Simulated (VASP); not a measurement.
Write the native input for VASP 6.6.1 that does the following.

```
Task                   : single point
Functional             : PBE
Dispersion             : D3(BJ)
Potentials or basis    : VASP PAW PBE potentials, release 64 (Hf_pv, O)
Cutoff                 : 520 eV
k mesh                 : 9 × 9 × 1
Occupations            : gaussian, width 0.02 eV
Spin                   : no spin polarisation
Dipole correction      : yes
Further INCAR settings : ALGO = Normal; EDIFF = 1e-06; NBANDS = 18; NELMDL = -8
```

The structure of HfO2 lies in POSCAR:

```
HfO2
1.0
    3.3290000000      0.0000000000      0.0000000000
   -1.6645000000      2.8829985692      0.0000000000
    0.0000000000      0.0000000000     32.0000000000
Hf O
1 2
Direct
    0.0000000000      0.0000000000      0.5000000000
    0.3333333333      0.6666666667      0.5293750000
    0.6666666667      0.3333333333      0.4706250000
```

The input as run:

INCAR

```
SYSTEM = HfO2
PREC = Accurate ; ENCUT = 520
EDIFF = 1E-6 ; ISMEAR = 0
SIGMA = 0.02 ; LREAL = .FALSE.
LASPH = .TRUE. ; NELM = 120
ALGO = Normal ; ISIF = 2
LWAVE = .FALSE. ; LCHARG = .TRUE.
LDIPOL = .TRUE. ; IDIPOL = 3
DIPOL = 0.5 0.5 0.500 ; GGA = PE
IVDW = 12 ; LELF = .TRUE.
LVHAR = .TRUE. ; LVACPOTAV = .TRUE.
NBANDS = 18 ; GGA_COMPAT = .FALSE.
NELMDL = -8
```

KPOINTS

```
Automatic mesh
0
G
  9 9 1
  0 0 0
```

Potentials or basis: VASP PAW PBE potentials, release 64 (Hf_pv, O).

The run is started by

```bash
$ cat potpaw_PBE.64/Hf_pv/POTCAR potpaw_PBE.64/O/POTCAR > POTCAR
$ mpirun -np 1 vasp_std > vasp.out
```

Results of the run:

- Largest force: 0.284 eV/Å
- Band gap on the k mesh: 4.69 eV (least direct gap 4.96 eV)
- Dispersion energy per atom: -0.101 eV
- Ionisation potential of the upper face: 7.68 eV

Caveat: spin-orbit coupling is left out, which moves the levels of the heavy elements.

Wall time 2.8 min on 1 thread of Intel Xeon 8481C, with other jobs on the host, peak memory 0.48 GiB.
